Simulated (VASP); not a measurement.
Wanted: the native input for a VASP 6.6.1 run.

- Task: single point
- Functional: PBE
- Potentials or basis: VASP PAW PBE potentials, release 64 (W_sv, Br, Cl)
- Cutoff: 500 eV
- k mesh: 2 × 2 × 3
- Occupations: gaussian, width 0.15 eV
- Spin: no spin polarisation
- Dipole correction: no
- Further INCAR settings: ALGO = Normal; EDIFF = 1e-06; NBANDS = 37

The structure of WBr4Cl2 lies in POSCAR:

```
WBr4Cl2
1.0
    4.6725814903     -6.7717084602     -0.2363345232
    4.6725814903      6.7717084602     -0.2363345232
   -0.6909206297      0.0000000000      3.6252469709
W Br Cl
1 4 2
Direct
    0.0000000000      0.0000000000      0.0000000000
    0.1982773059      0.1982773059      0.6267560376
    0.1787692484      0.8212307516      0.0000000000
    0.8017226941      0.8017226941      0.3732439624
    0.8212307516      0.1787692484      0.0000000000
    0.0000000000      0.5000000000      0.5000000000
    0.5000000000      0.0000000000      0.5000000000
```

The cell was generated, and may not be a known phase.

One way to write it, as run:

INCAR

```
PREC = Accurate
ENCUT = 500
EDIFF = 1E-6
ISMEAR = 0
SIGMA = 0.15
LREAL = False
LASPH = True
NELM = 120
ALGO = Normal
ISIF = 2
LWAVE = False
LCHARG = False
GGA = PE
NBANDS = 37
GGA_COMPAT = False
```

KPOINTS

```
regular mesh
0
Gamma
  2 2 3
```

Potentials or basis: VASP PAW PBE potentials, release 64 (W_sv, Br, Cl).

Launch:

```bash
$ cat potpaw_PBE.64/W_sv/POTCAR potpaw_PBE.64/Br/POTCAR potpaw_PBE.64/Cl/POTCAR > POTCAR
$ mpirun -np 1 vasp_std > vasp.out
```

Results of the run:

| Quantity | Value |
| --- | --- |
| Pressure | 0.4 GPa |
| Largest force | 0.082 eV/Å |
| Band gap on the k mesh | zero (bands 28 and 29 overlap by 0.36 eV) |

Caveat: the k points lie up to 0.58 Å⁻¹ apart; spin-orbit coupling is left out, which moves the levels of the heavy elements.

Run time: 80 s on 1 thread of Intel Xeon 8481C, with other jobs on the host, peak memory 0.32 GiB.
